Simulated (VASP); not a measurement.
# SnO2 (Pnnm) in VASP: notebook, part 2 of 2

VASP 6.6.1. Earlier steps stand in the parts before.

**4. Single point, PBEsol (atoms displaced along a vibrational mode, the cell strained)**

INCAR reads:

```
PREC = Accurate
ENCUT = 520
EDIFF = 1E-7
ISMEAR = 0
SIGMA = 0.05
LREAL = False
LASPH = True
NELM = 80
ALGO = Normal
ISIF = 2
LWAVE = False
LCHARG = True
GGA = PS
LELF = True
LVHAR = True
NBANDS = 35
```

KPOINTS reads:

```
regular mesh
0
Gamma
  6 6 8
```

POSCAR reads:

```
SnO2
1.0
    4.6495062336      0.0000000000      0.0000000000
    0.0000000000      4.6495062336      0.0000000000
    0.0000000000      0.0000000000      3.1310849569
Sn O
2 4
Direct
    0.0000000000      0.0000000000      0.0000000000
    0.5000000000      0.5000000000      0.5000000000
    0.2471788033      0.3654173315      0.0000000000
    0.2528211967      0.8654173315      0.5000000000
    0.7528211967      0.6345826685      0.0000000000
    0.7471788033      0.1345826685      0.5000000000
```

Launch:

```sh
$ cat potpaw_PBE.64/Sn_d/POTCAR potpaw_PBE.64/O/POTCAR > POTCAR
$ mpirun -np 1 vasp_std > vasp.out
```

Wall time 2.8 min (1 thread of Intel Xeon Platinum 8259CL at 2.50GHz (Skylake/Cascade Lake), shared host); peak memory 0.27 GiB.

Results (log left out):

| Quantity | Value |
| --- | --- |
| Free energy | -39.2040 eV |
| Pressure | 10.5 GPa |
| Largest force | 0.557 eV/Å |
| Band gap on the k mesh | 1.80 eV (least direct gap 1.89 eV) |

Forces on the atoms (eV/Å):
```
Sn   0.000  0.000  0.000
Sn   0.000  0.000  0.000
O    0.509 -0.226  0.000
O   -0.509 -0.226  0.000
O   -0.509  0.226  0.000
O    0.509  0.226  0.000
```

Stress tensor (GPa, compression positive):
```
 8.83  0.00  0.00
 0.00 10.44  0.00
 0.00  0.00 12.36
```

Levels at points of the mesh, in eV from the valence-band top:
```
           k point  band 24  band 25  band 26  band 27  band 28  band 29
(0.00, 0.00, 0.00)    -0.35    -0.31    -0.09     1.80     6.21     6.74
(0.50, 0.00, 0.00)    -0.89     0.00     0.00     4.28     4.28     6.54
(0.00, 0.50, 0.00)    -0.84    -0.42    -0.42     4.99     4.99     8.25
(0.50, 0.50, 0.00)    -1.09    -0.34    -0.34     5.36     5.36     7.43
(0.00, 0.00, 0.50)    -1.65    -0.41    -0.41     6.21     6.21     9.61
(0.50, 0.00, 0.50)    -0.93    -0.58    -0.58     6.66     6.66     8.48
(0.00, 0.50, 0.50)    -0.85    -0.14    -0.14     6.26     6.26     7.63
(0.50, 0.50, 0.50)    -0.98    -0.28    -0.28     5.16     5.16     9.21
```

Caveat: the cell differs from its parent crystal (atoms displaced along a vibrational mode, the cell strained); the cell stands under pressure; the PAW data sets were made with another functional, which shifts forces and pressure a little; spin-orbit coupling is left out, which moves the levels of the heavy elements.

**5. Single point, PBEsol (atoms displaced along a vibrational mode, the cell strained)**

INCAR reads:

```
ALGO = Normal ; EDIFF = 1E-6
ENCUT = 520 ; GGA = PS
ISIF = 2 ; ISMEAR = 0
LASPH = T ; LCHARG = T
LELF = T ; LREAL = F
LVHAR = T ; LWAVE = F
NBANDS = 35 ; NELM = 80
PREC = Accurate ; SIGMA = 0.05
```

KPOINTS reads:

```
k-points
0
Gamma
  6 6 8
```

POSCAR reads:

```
SnO2
1.0
    4.6890866457      0.0000000000      0.0000000000
    0.0000000000      4.6890866457      0.0000000000
    0.0000000000      0.0000000000      3.1577393212
Sn O
2 4
Direct
    0.0000000000      0.0000000000      0.0000000000
    0.5000000000      0.5000000000      0.5000000000
    0.2176265853      0.3949695495      0.0000000000
    0.2823734147      0.8949695495      0.5000000000
    0.7823734147      0.6050304505      0.0000000000
    0.7176265853      0.1050304505      0.5000000000
```

Potentials or basis: VASP PAW PBE potentials, release 64 (Sn_d, O).

Launch:

```sh
$ cat potpaw_PBE.64/Sn_d/POTCAR potpaw_PBE.64/O/POTCAR > POTCAR
$ mpirun -np 1 vasp_std > vasp.out
```

OUTCAR:

```text
EDIFF = 1E-6
   ENCUT = 520
   GGA = PS
   ISIF = 2
   ISMEAR = 0
   LASPH = T
   LREAL = F
   NELM = 80
   PREC = Accurate

 ion  position               nearest neighbor table
   1  0.000  0.000  0.000-   3 2.11   5 2.11   4 2.12   6 2.12   4 2.12   6 2.12   2 3.67   2 3.67
                             2 3.67   2 3.67   2 3.67   2 3.67   2 3.67   2 3.67
   2  0.500  0.500  0.500-   4 2.11   6 2.11   5 2.12   3 2.12   3 2.12   5 2.12   1 3.67   1 3.67
                             1 3.67   1 3.67   1 3.67   1 3.67   1 3.67   1 3.67
   3  0.218  0.395  0.000-   1 2.11   2 2.12   2 2.12
[... 1124 lines left out ...]
  -------------------------------------------------------------------------------------
  Total        1.5110541     -0.1034846     -0.9967180      0.0000000      0.0000000      0.0000000
  in kB       34.8688638     -2.3879947    -23.0001201      0.0000000      0.0000000      0.0000000
  external PRESSURE =       3.1602497 kB  Pullay stress =       0.0000000 kB

 VOLUME and BASIS-vectors are now :
 -----------------------------------------------------------------------------
  energy-cutoff  :      520.00
  volume of cell :       69.43
      direct lattice vectors                 reciprocal lattice vectors
     4.689086646  0.000000000  0.000000000     0.213261148  0.000000000  0.000000000
     0.000000000  4.689086646  0.000000000     0.000000000  0.213261148  0.000000000
     0.000000000  0.000000000  3.157739321     0.000000000  0.000000000  0.316682252

 POSITION                                       TOTAL-FORCE (eV/Angst)
 -----------------------------------------------------------------------------------
      0.00000      0.00000      0.00000        -0.000000     -0.000000      0.000000
      2.34454      2.34454      1.57887        -0.000000     -0.000000      0.000000
      1.02047      1.85205      0.00000         2.127200     -0.801498      0.000000
      1.32407      4.19659      1.57887        -2.127200     -0.801498     -0.000000
      3.66862      2.83704      0.00000        -2.127200      0.801498     -0.000000
      3.36501      0.49250      1.57887         2.127200      0.801498      0.000000
 -----------------------------------------------------------------------------------
    total drift:                                0.000000      0.000000      0.000000

  FREE ENERGIE OF THE ION-ELECTRON SYSTEM (eV)
  ---------------------------------------------------
  free  energy   TOTEN  =       -38.3231558856 eV

  energy  without entropy=      -38.3231558856  energy(sigma->0) =      -38.32315589
```

Wall time 2.6 min (1 thread of Intel Xeon Platinum 8259CL at 2.50GHz (Skylake/Cascade Lake), shared host); peak memory 0.27 GiB.

Results:

| Property | Result |
| --- | --- |
| Free energy | -38.3232 eV |
| Pressure | 0.3 GPa |
| Largest force | 2.273 eV/Å |
| Band gap on the k mesh | 0.68 eV (least direct gap 0.71 eV) |

Forces in eV/Å, atoms in the order of the input:
```
Sn   0.000  0.000  0.000
Sn   0.000  0.000  0.000
O    2.127 -0.801  0.000
O   -2.127 -0.801  0.000
O   -2.127  0.801  0.000
O    2.127  0.801  0.000
```

Stress tensor (GPa, compression positive):
```
 3.49  0.00  0.00
 0.00 -0.24  0.00
 0.00  0.00 -2.30
```

Caveat: the cell differs from its parent crystal (atoms displaced along a vibrational mode, the cell strained); the stress differs along the axes, from -2 to 3 GPa; semilocal functionals underestimate gaps, and a narrow one can read as zero; the PAW data sets were made with another functional, which shifts forces and pressure a little; spin-orbit coupling is left out, which moves the levels of the heavy elements. A k mesh can miss the band edges.

**6. Single point, PBEsol (atoms displaced along a vibrational mode, the cell strained)**

INCAR reads:

```
ALGO = Normal ; EDIFF = 1E-6
ENCUT = 520 ; GGA = PS
ISIF = 2 ; ISMEAR = 0
LASPH = True ; LCHARG = False
LREAL = False ; LWAVE = False
NBANDS = 35 ; NELM = 80
PREC = Accurate ; SIGMA = 0.05
```

KPOINTS is that of step 5.

POSCAR reads:

```
SnO2
1.0
    4.6890866457      0.0000000000      0.0000000000
    0.0000000000      4.6890866457      0.0000000000
    0.0000000000      0.0000000000      3.1577393212
Sn O
2 4
Direct
    0.0000000000      0.0000000000      0.0000000000
    0.5000000000      0.5000000000      0.5000000000
    0.2767458494      0.3358502854      0.0000000000
    0.2232541506      0.8358502854      0.5000000000
    0.7232541506      0.6641497146      0.0000000000
    0.7767458494      0.1641497146      0.5000000000
```

Potentials or basis: VASP PAW PBE potentials, release 64 (Sn_d, O).

Launch:

```sh
$ cat potpaw_PBE.64/Sn_d/POTCAR potpaw_PBE.64/O/POTCAR > POTCAR
$ mpirun -np 1 vasp_std > vasp.out
```

Run time: 1.9 min. Hardware: 1 thread of Intel Xeon Platinum 8259CL at 2.50GHz (Skylake/Cascade Lake), shared host; peak memory 0.27 GiB.

The run converged. Its results:

* Free energy: -39.5097 eV
* Pressure: 10.0 GPa
* Largest force: 0.116 eV/Å
* Band gap on the k mesh: 1.68 eV (least direct gap 1.69 eV)

Forces in eV/Å, atoms in the order of the input:
```
Sn   0.000  0.000  0.000
Sn   0.000  0.000  0.000
O   -0.010 -0.116  0.000
O    0.010 -0.116  0.000
O    0.010  0.116  0.000
O   -0.010  0.116  0.000
```

Stress tensor (GPa, compression positive):
```
 8.05  0.00  0.00
 0.00  9.83  0.00
 0.00  0.00 12.17
```

Levels at points of the mesh, in eV from the valence-band top:
```csv
k point,band 23,band 24,band 25,band 26,band 27,band 28,band 29,band 30
"(0.00, 0.00, 0.00)",-0.91,-0.60,-0.46,-0.01,1.68,6.37,6.48,6.64
"(0.50, 0.00, 0.00)",-0.98,-0.98,-0.23,-0.23,4.55,4.55,6.77,6.77
"(0.00, 0.50, 0.00)",-0.98,-0.98,-0.56,-0.56,4.91,4.91,7.78,7.78
"(0.50, 0.50, 0.00)",-1.12,-1.12,-0.65,-0.65,5.24,5.24,7.65,7.65
"(0.00, 0.00, 0.50)",-1.59,-1.59,-0.94,-0.94,6.49,6.49,9.85,9.85
"(0.50, 0.00, 0.50)",-0.80,-0.80,-0.68,-0.68,6.85,6.85,8.44,8.44
"(0.00, 0.50, 0.50)",-1.15,-1.15,-0.38,-0.38,6.65,6.65,8.01,8.01
"(0.50, 0.50, 0.50)",-0.84,-0.84,-0.57,-0.57,5.16,5.16,9.08,9.08
```

Caveat: the cell differs from its parent crystal (atoms displaced along a vibrational mode, the cell strained); the cell stands under pressure; the PAW data sets were made with another functional, which shifts forces and pressure a little; spin-orbit coupling is left out, which moves the levels of the heavy elements.

**7. Overview**

```csv
cell,gap on the mesh (eV),pressure (GPa),largest force (eV/Å)
"a = 4.650, b = 4.650, c = 3.131 Å, 6 atoms, atomic positions A",0.85,5.6,2.26
"a = 4.650, b = 4.650, c = 3.131 Å, 6 atoms, atomic positions B",1.96,16.7,0.19
"a = 4.650, b = 4.650, c = 3.131 Å, 6 atoms, atomic positions C",1.80,10.5,0.56
"a = 4.689, b = 4.689, c = 3.158 Å, 6 atoms, atomic positions A",0.68,0.3,2.27
"a = 4.689, b = 4.689, c = 3.158 Å, 6 atoms, atomic positions B",1.68,10.0,0.12
```

Alike in all rows: task single point; level PBEsol; potentials or basis VASP PAW PBE potentials, release 64 (Sn_d, O); no spin polarisation; k mesh 6 × 6 × 8; cutoff (eV) 520; smearing gaussian 0.05 eV.

Caveats: the PAW data sets were made with another functional, which shifts forces and pressure a little; spin-orbit coupling is left out, which moves the levels of the heavy elements; the cell stands under pressure (at least some runs); the stress differs along the axes, from 3 to 9 GPa (at least some runs); the stress differs along the axes, from 14 to 20 GPa (at least some runs); the stress differs along the axes, from -2 to 3 GPa (at least some runs); semilocal functionals underestimate gaps, and a narrow one can read as zero (at least some runs).

Total energies depend on the potentials used, so only differences within one code and one set of settings carry meaning.
